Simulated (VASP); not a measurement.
# YIn (Pm-3m) in VASP: a series of runs

YIn is run at these levels: LDA; tasks: single point.

All numbers are computed with VASP 6.6.1; they aren't measurements. Logs are shortened: lines on timing, memory, paths and dates and some standing lists are left out, and cuts for length are marked.

## 1. The cell of the first run

Symmetry: Pm-3m, No. 221, cubic system. The conventional cell has a = 3.732 Å, b = 3.732 Å, c = 3.732 Å, α = 90.00°, β = 90.00°, γ = 90.00°. Y (site symmetry m-3m) has 8 In at 3.23 Å and 6 Y at 3.73 Å within 4.3 Å. Within 4.3 Å of In (site symmetry m-3m) lie 8 Y at 3.23 Å and 6 In at 3.73 Å.

## 2. Single point, LDA

INCAR reads:

```
PREC = Accurate
ENCUT = 500
EDIFF = 1E-6
ISMEAR = 0
SIGMA = 0.05
LREAL = False
LASPH = True
NELM = 120
ALGO = Normal
ISIF = 2
LWAVE = False
LCHARG = True
LELF = True
LVHAR = True
NBANDS = 19
GGA_COMPAT = False
```

KPOINTS reads:

```
Automatic mesh
0
Gamma
  8 8 8
```

POSCAR reads:

```
YIn
1.0
    3.7322230742      0.0000000000      0.0000000000
    0.0000000000      3.7322230742      0.0000000000
    0.0000000000      0.0000000000      3.7322230742
Y In
1 1
Direct
    0.5000000000      0.5000000000      0.5000000000
    0.0000000000      0.0000000000      0.0000000000
```

Potentials or basis: VASP PAW LDA potentials, release 64 (Y_sv, In_d).

Launch:

```console
$ cat potpaw_LDA.64/Y_sv/POTCAR potpaw_LDA.64/In_d/POTCAR > POTCAR
$ mpirun -np 1 vasp_std > vasp.out
```

OUTCAR:

```text
PREC = Accurate
   ENCUT = 500
   EDIFF = 1E-6
   ISMEAR = 0
   LREAL = False
   LASPH = True
   NELM = 120
   ISIF = 2

 ion  position               nearest neighbor table
   1  0.500  0.500  0.500-   2 3.23   2 3.23   2 3.23   2 3.23   2 3.23   2 3.23   2 3.23   2 3.23

   2  0.000  0.000  0.000-   1 3.23   1 3.23   1 3.23   1 3.23   1 3.23   1 3.23   1 3.23   1 3.23

  LATTYP: Found a simple cubic cell.
 ALAT       =     3.7322230742

  Lattice vectors:

 A1 = (   3.7322230742,   0.0000000000,   0.0000000000)
 A2 = (   0.0000000000,   3.7322230742,   0.0000000000)
 A3 = (   0.0000000000,   0.0000000000,   3.7322230742)

Analysis of symmetry for initial positions (statically):
=====================================================================
 Subroutine PRICEL returns:
 Original cell was already a primitive cell.

 Routine SETGRP: Setting up the symmetry group for a
 simple cubic supercell.

 Subroutine GETGRP returns: Found 48 space group operations
 (whereof 48 operations were pure point group operations)
 out of a pool of 48 trial point group operations.

The static configuration has the point symmetry O_h .

Analysis of symmetry for dynamics (positions and initial velocities):
=====================================================================
 Subroutine PRICEL returns:
 Original cell was already a primitive cell.

 Routine SETGRP: Setting up the symmetry group for a
 simple cubic supercell.

 Subroutine GETGRP returns: Found 48 space group operations
 (whereof 48 operations were pure point group operations)
 out of a pool of 48 trial point group operations.

The dynamic configuration has the point symmetry O_h .

 Subroutine INISYM returns: Found 48 space group operations
 (whereof 48 operations are pure point group operations),
 and found     1 'primitive' translations

----------------------------------------------------------------------------------------

                                     Primitive cell

  volume of cell :      51.9880

  direct lattice vectors                    reciprocal lattice vectors
     3.732223074  0.000000000  0.000000000     0.267936825  0.000000000  0.000000000
     0.000000000  3.732223074  0.000000000     0.000000000  0.267936825  0.000000000
     0.000000000  0.000000000  3.732223074     0.000000000  0.000000000  0.267936825

  length of vectors
     3.732223074  3.732223074  3.732223074     0.267936825  0.267936825  0.267936825

  position of ions in fractional coordinates (direct lattice)
     0.500000000  0.500000000  0.500000000
     0.000000000  0.000000000  0.000000000

  ion indices of the primitive-cell ions
   primitive index   ion index
                 1           1
                 2           2

----------------------------------------------------------------------------------------

 KPOINTS: Automatic mesh

Automatic generation of k-mesh.
 Grid dimensions read from file:
 generate k-points for:    8    8    8

 Generating k-lattice:

  Cartesian coordinates                     Fractional coordinates (reciprocal lattice)
     0.033492103  0.000000000  0.000000000     0.125000000  0.000000000  0.000000000
     0.000000000  0.033492103  0.000000000     0.000000000  0.125000000  0.000000000
     0.000000000  0.000000000  0.033492103     0.000000000  0.000000000  0.125000000

  Length of vectors
     0.033492103  0.033492103  0.033492103

  Shift w.r.t. Gamma in fractional coordinates (k-lattice)
     0.000000000  0.000000000  0.000000000

 Subroutine IBZKPT returns following result:
 ===========================================

 Found     35 irreducible k-points:

 Following reciprocal coordinates:
            Coordinates               Weight
  0.000000  0.000000  0.000000      1.000000
  0.125000  0.000000  0.000000      6.000000
  0.250000  0.000000  0.000000      6.000000
  0.375000  0.000000  0.000000      6.000000
  0.500000  0.000000  0.000000      3.000000
  0.125000  0.125000  0.000000     12.000000
[... 16 lines left out ...]
  0.375000  0.375000  0.125000     24.000000
  0.500000  0.375000  0.125000     24.000000
 [... further k-points ...]
   k-points           NKPTS =     35   k-points in BZ     NKDIM =     35   number of bands    NBANDS=     19
   number of dos      NEDOS =    301   number of ions     NIONS =      2
   total plane-waves  NPLWV =  21952
   dimension x,y,z NGX =    28 NGY =   28 NGZ =   28
   dimension x,y,z NGXF=    56 NGYF=   56 NGZF=   56
   ions per type =               1   1
   NGX,Y,Z   is equivalent  to a cutoff of  12.47, 12.47, 12.47 a.u.
   NGXF,Y,Z  is equivalent  to a cutoff of  24.94, 24.94, 24.94 a.u.
 SYSTEM =  unknown system
   PREC   = accura    normal or accurate (medium, high low for compatibility)
   ISTART =      0    job   : 0-new  1-cont  2-samecut
   ICHARG =      2    charge: 1-file 2-atom 10-const
   ISPIN  =      1    spin polarized calculation?
   LNONCOLLINEAR =      F non collinear calculations
   LSORBIT =      F    spin-orbit coupling
   LASPH  =      T    aspherical Exc in radial PAW
   ENCUT  =  500.0 eV  36.75 Ry    6.06 a.u.   6.80  6.80  6.80*2*pi/ulx,y,z
   NELM   =    120;   NELMIN=  2; NELMDL= -5     # of ELM steps
   EDIFF  = 0.1E-05   stopping-criterion for ELM
   LREAL  =      F    real-space projection
   EDIFFG = 0.1E-04   stopping-criterion for IOM
   NSW    =      0    number of steps for IOM
   IBRION =     -1    ionic relax: 0-MD 1-quasi-New 2-CG
   NFREE  =      0    steps in history (QN), initial steepest desc. (CG)
   ISIF   =      2    stress and relaxation
   ISYM   =      2    0-nonsym 1-usesym 2-fastsym
   POTIM  = 0.5000    time-step for ionic-motion
   TEBEG  =    0.0;   TEEND  =   0.0 temperature during run
   PSTRESS=    0.0 pullay stress
   NELECT =      24.0000    total number of electrons
   NUPDOWN=      -1.0000    fix difference up-down
   EMIN   =  10.00;   EMAX   =-10.00  energy-range for DOS
   EFERMI =   0.00;   METHOD = LEGACY
   ISMEAR =     0;   SIGMA  =   0.05  broadening in eV -4-tet -1-fermi 0-gaus
   EFERMI_NEDOS =   21; number of points for ismear=-14 and -15
   IALGO  =     38    algorithm
   IMIX   =      4    mixing-type and parameters
     AMIX     =   0.40;   BMIX     =  1.00
     AMIX_MAG =   1.60;   BMIX_MAG =  1.00
  volume/ion in A,a.u.               =      25.99       175.42
  Fermi-wavevector in a.u.,A,eV,Ry     =   1.265254  2.390983 21.781120  1.600867
  Thomas-Fermi vector in A             =   2.398517
   LORBIT       =      0    0 simple, 1 ext, 2 COOP (PROOUT), +10 PAW based schemes
   GGA     = CA    functional components
   LHFCALC =     F    Hartree Fock is set to
   AEXX    =    0.0000 exact exchange contribution
   IVDW    =     0    specifies the selected vdW correction
   LEPSILON=     F    determine dielectric tensor
   LRPA    =     F    only Hartree local field effects (RPA)
 non-spin polarized calculation
 Gauss-broadening in eV      SIGMA  =   0.05
  energy-cutoff  :      500.00
  volume of cell :       51.99
 maximum number of plane-waves:      1357
 NGX is ok and might be reduce to    28

 number of electron      24.0000013 magnetization

 Free energy of the ion-electron system (eV)
  ---------------------------------------------------
  ext. energy  EPLUGINS =         0.00000000
  ---------------------------------------------------
  free energy    TOTEN  =       -11.32086660 eV

  energy without entropy =      -11.31823296  energy(sigma->0) =      -11.31954978

 E-fermi :   5.8912     XC(G=0): -10.5982

 val. band max:        5.8878120642   @ k =   0.3750   0.1250   0.0000
 cond. band min:       5.9194250027   @ k =   0.3750   0.3750   0.3750
 fundamental gap:      0.0316129384
 Fermi energy:         5.8911510804

 k-point     1 :       0.0000    0.0000    0.0000
  band No.  band energies     occupation
      1     -36.7613      2.00000
      2     -16.8017      2.00000
      3     -16.8017      2.00000
      4     -16.8017      2.00000
      5      -8.4352      2.00000
      6      -8.4352      2.00000
[... 11 lines left out ...]
     18       9.4117      0.00000
     19      12.6269      0.00000

 k-point     2 :       0.1250    0.0000    0.0000
  band No.  band energies     occupation
      1     -36.7592      2.00000
      2     -16.8377      2.00000
      3     -16.7993      2.00000
      4     -16.7993      2.00000
      5      -8.4328      2.00000
      6      -8.4141      2.00000
[... 11 lines left out ...]
     18      10.4240      0.00000
     19      13.4281      0.00000

 k-point     3 :       0.2500    0.0000    0.0000
  band No.  band energies     occupation
      1     -36.7541      2.00000
      2     -16.9233      2.00000
      3     -16.7935      2.00000
      4     -16.7935      2.00000
      5      -8.4272      2.00000
      6      -8.3631      2.00000
[... 11 lines left out ...]
     18      11.7472      0.00000
     19      13.9271      0.00000

 k-point     4 :       0.3750    0.0000    0.0000
  band No.  band energies     occupation
      1     -36.7490      2.00000
      2     -17.0070      2.00000
      3     -16.7878      2.00000
      4     -16.7878      2.00000
      5      -8.4215      2.00000
      6      -8.3574      2.00000
[... 11 lines left out ...]
     18      13.2097      0.00000
     19      13.2097      0.00000

 k-point     5 :       0.5000    0.0000    0.0000
  band No.  band energies     occupation
      1     -36.7469      2.00000
      2     -17.0412      2.00000
      3     -16.7854      2.00000
      4     -16.7854      2.00000
      5      -8.4192      2.00000
      6      -8.3605      2.00000
[... 11 lines left out ...]
     18      13.5586      0.00000
     19      14.7584      0.00000
[... 334 lines left out ...]
      2     -16.9842      2.00000
      3     -16.8948      2.00000
      4     -16.8084      2.00000
      5      -8.4001      2.00000
      6      -8.3724      2.00000
[... 11 lines left out ...]
     18      12.4991      0.00000
     19      13.2146      0.00000

 k-point    22 :       0.5000    0.2500    0.1250
  band No.  band energies     occupation
      1     -36.7381      2.00000
      2     -17.0164      2.00000
      3     -16.8908      2.00000
      4     -16.8051      2.00000
      5      -8.4092      2.00000
      6      -8.3745      2.00000
[... 11 lines left out ...]
     18      12.3775      0.00000
     19      13.2177      0.00000

 k-point    23 :       0.3750    0.3750    0.1250
  band No.  band energies     occupation
      1     -36.7353      2.00000
      2     -16.9742      2.00000
      3     -16.9690      2.00000
      4     -16.7999      2.00000
      5      -8.4218      2.00000
      6      -8.3819      2.00000
[... 11 lines left out ...]
     18      11.7917      0.00000
     19      13.1397      0.00000

 k-point    24 :       0.5000    0.3750    0.1250
  band No.  band energies     occupation
      1     -36.7333      2.00000
      2     -17.0029      2.00000
      3     -16.9664      2.00000
      4     -16.7963      2.00000
      5      -8.4310      2.00000
      6      -8.3843      2.00000
[... 11 lines left out ...]
     18      11.7849      0.00000
     19      12.9866      0.00000

 [... further k-points ...]

------------------------ aborting loop because EDIFF is reached ----------------------------------------

  FORCE on cell =-STRESS in cart. coord.  units (eV):
  Direction    XX          YY          ZZ          XY          YZ          ZX
  --------------------------------------------------------------------------------------
  -------------------------------------------------------------------------------------
  Total       -1.0726853     -1.0726853     -1.0726853     -0.0000000     -0.0000000      0.0000000
  in kB      -33.0582719    -33.0582719    -33.0582719     -0.0000000     -0.0000000      0.0000000
  external PRESSURE =     -33.0582719 kB  Pullay stress =       0.0000000 kB

 VOLUME and BASIS-vectors are now :
 -----------------------------------------------------------------------------
  energy-cutoff  :      500.00
  volume of cell :       51.99
      direct lattice vectors                 reciprocal lattice vectors
     3.732223074  0.000000000  0.000000000     0.267936825  0.000000000  0.000000000
     0.000000000  3.732223074  0.000000000     0.000000000  0.267936825  0.000000000
     0.000000000  0.000000000  3.732223074     0.000000000  0.000000000  0.267936825

 POSITION                                       TOTAL-FORCE (eV/Angst)
 -----------------------------------------------------------------------------------
      1.86611      1.86611      1.86611         0.000000      0.000000      0.000000
      0.00000      0.00000      0.00000         0.000000      0.000000      0.000000
 -----------------------------------------------------------------------------------
    total drift:                               -0.000000      0.000000      0.000000

  FREE ENERGIE OF THE ION-ELECTRON SYSTEM (eV)
  ---------------------------------------------------
  free  energy   TOTEN  =       -11.3208665958 eV

  energy  without entropy=      -11.3182329593  energy(sigma->0) =      -11.31954978
```

Run time: 27 s. Hardware: 1 thread of Intel Xeon 8481C, shared host; peak memory 0.17 GiB.

Results:

- Free energy: -11.3209 eV
- Pressure: -3.3 GPa
- Band gap on the k mesh: zero (bands 12 and 13 overlap by 2.76 eV)

Caveat: the cell stands under tension; spin-orbit coupling is left out, which moves the levels of the heavy elements.

## 3. Single point, LDA

This run uses another cell than the first one, of 26.55 Å³/atom.

INCAR reads:

```
ALGO = Normal
EDIFF = 1E-6
ENCUT = 500
GGA = CA
GGA_COMPAT = False
ISIF = 2
ISMEAR = 0
LASPH = True
LCHARG = False
LREAL = False
LWAVE = False
NBANDS = 19
NELM = 120
PREC = Accurate
SIGMA = 0.05
```

KPOINTS reads:

```
k-points
0
Gamma
  8 8 8
```

POSCAR reads:

```
YIn
1.0
    3.7585072013      0.0000000000      0.0000000000
    0.0000000000      3.7585072013      0.0000000000
    0.0000000000      0.0000000000      3.7585072013
Y In
1 1
Direct
    0.5000000000      0.5000000000      0.5000000000
    0.0000000000      0.0000000000      0.0000000000
```

Potentials or basis: VASP PAW LDA potentials, release 64 (Y_sv, In_d).

Launch:

```console
$ cat potpaw_LDA.64/Y_sv/POTCAR potpaw_LDA.64/In_d/POTCAR > POTCAR
$ mpirun -np 1 vasp_std > vasp.out
```

Run time: 20 s. Hardware: 1 thread of Intel Xeon 8481C, shared host; peak memory 0.17 GiB.

The run converged. Its results:

```
Free energy            : -11.2946 eV
Pressure               : -4.3 GPa
Band gap on the k mesh : zero (bands 12 and 13 overlap by 2.71 eV)
```

Levels at points of the mesh, in eV from the Fermi level:
| k point | band 10 | band 11 | band 12 | band 13 | band 14 | band 15 |
| --- | --- | --- | --- | --- | --- | --- |
| (0.00, 0.00, 0.00) | -8.00 | -0.28 | -0.28 | 3.00 | 3.00 | 3.00 |
| (0.50, 0.00, 0.00) | -5.68 | -4.04 | 0.14 | 0.64 | 0.64 | 3.48 |
| (0.50, 0.50, 0.00) | -5.22 | -1.37 | -1.37 | -0.36 | 2.15 | 2.15 |
| (0.50, 0.50, 0.50) | -2.61 | -2.44 | -2.44 | -2.44 | 3.85 | 3.85 |

Caveat: the cell stands under tension; spin-orbit coupling is left out, which moves the levels of the heavy elements.

## 4. Single point, LDA

This run uses another cell than the first one, of 27.10 Å³/atom.

INCAR reads:

```
ALGO = Normal
EDIFF = 1E-6
ENCUT = 500
GGA = CA
GGA_COMPAT = F
ISIF = 2
ISMEAR = 0
LASPH = T
LCHARG = T
LELF = T
LREAL = F
LVHAR = T
LWAVE = F
NBANDS = 19
NELM = 120
PREC = Accurate
SIGMA = 0.05
```

KPOINTS is that of step 3.

POSCAR reads:

```
YIn
1.0
    3.7844287597      0.0000000000      0.0000000000
    0.0000000000      3.7844287597      0.0000000000
    0.0000000000      0.0000000000      3.7844287597
Y In
1 1
Direct
    0.5000000000      0.5000000000      0.5000000000
    0.0000000000      0.0000000000      0.0000000000
```

Launch:

```console
$ cat potpaw_LDA.64/Y_sv/POTCAR potpaw_LDA.64/In_d/POTCAR > POTCAR
$ mpirun -np 1 vasp_std > vasp.out
```

It took 29 s on 1 thread of Intel Xeon 8481C, shared host; peak memory 0.18 GiB.

Results (log left out):

| Property | Result |
| --- | --- |
| Free energy | -11.2615 eV |
| Pressure | -5.3 GPa |
| Band gap on the k mesh | zero (bands 12 and 13 overlap by 2.65 eV) |

Levels at points of the mesh, in eV from the Fermi level:
```
           k point  band 9  band 10  band 11  band 12  band 13  band 14  band 15  band 16
(0.00, 0.00, 0.00)  -14.19    -7.91    -0.27    -0.27     2.94     2.94     2.94     3.36
(0.50, 0.00, 0.00)  -14.14    -5.65    -3.98     0.15     0.64     0.64     3.40     4.41
(0.50, 0.50, 0.00)  -14.08    -5.17    -1.37    -1.37    -0.37     2.11     2.11     4.52
(0.50, 0.50, 0.50)  -14.07    -2.65    -2.38    -2.38    -2.38     3.75     3.75     3.75
```

Caveat: the cell stands under tension; spin-orbit coupling is left out, which moves the levels of the heavy elements.

## 5. Single point, LDA

This run uses another cell than the first one, of 28.76 Å³/atom.

INCAR reads:

```
SYSTEM = YIn
PREC = Accurate
ENCUT = 500
EDIFF = 1E-6
ISMEAR = 0
SIGMA = 0.05
LREAL = .FALSE.
LASPH = .TRUE.
NELM = 120
ALGO = Normal
ISIF = 2
LWAVE = .FALSE.
LCHARG = .FALSE.
GGA = CA
NBANDS = 19
GGA_COMPAT = .FALSE.
```

KPOINTS reads:

```
Automatic mesh
0
G
  8 8 8
  0 0 0
```

POSCAR reads:

```
YIn
1.0
    3.8601373286      0.0000000000      0.0000000000
    0.0000000000      3.8601373286      0.0000000000
    0.0000000000      0.0000000000      3.8601373286
Y In
1 1
Direct
    0.5000000000      0.5000000000      0.5000000000
    0.0000000000      0.0000000000      0.0000000000
```

Launch:

```console
$ cat potpaw_LDA.64/Y_sv/POTCAR potpaw_LDA.64/In_d/POTCAR > POTCAR
$ mpirun -np 1 vasp_std > vasp.out
```

Wall time 22 s (1 thread of Intel Xeon 8481C, shared host); peak memory 0.18 GiB.

The run converged. Its results:

```yaml
Free_energy: -11.1261 eV
Pressure: -7.7 GPa
Band_gap_on_the_k_mesh: zero (bands 12 and 13 overlap by 2.52 eV)
```

Levels at points of the mesh, in eV from the Fermi level:
```
           k point  band 8  band 9  band 10  band 11  band 12  band 13  band 14  band 15  band 16  band 17
(0.00, 0.00, 0.00)  -14.19  -14.19    -7.70    -0.24    -0.24     2.74     2.74     2.74     3.12     3.12
(0.50, 0.00, 0.00)  -14.19  -14.15    -5.60    -3.86     0.17     0.60     0.60     3.17     4.08     6.47
(0.50, 0.50, 0.00)  -14.20  -14.10    -5.08    -1.37    -1.37    -0.42     1.97     1.97     4.13     4.19
(0.50, 0.50, 0.50)  -14.09  -14.09    -2.80    -2.24    -2.24    -2.24     3.46     3.46     3.46     4.30
```

Caveat: the cell stands under tension; spin-orbit coupling is left out, which moves the levels of the heavy elements.

## 6. Summary

| cell | gap on the mesh (eV) | pressure (GPa) |
| --- | --- | --- |
| a = 3.732 Å, 2 atoms | none | -3.3 |
| a = 3.759 Å, 2 atoms | none | -4.3 |
| a = 3.784 Å, 2 atoms | none | -5.3 |
| a = 3.860 Å, 2 atoms | none | -7.7 |

Alike in all rows: task single point; level LDA; potentials or basis VASP PAW LDA potentials, release 64 (Y_sv, In_d); no spin polarisation; k mesh 8 × 8 × 8; cutoff (eV) 500; smearing gaussian 0.05 eV.

Caveats: the cell stands under tension; spin-orbit coupling is left out, which moves the levels of the heavy elements.

Absolute energies hang on the potentials; compare differences alone.

The gap in the log of VASP goes by the Fermi energy; the results here count the filled bands.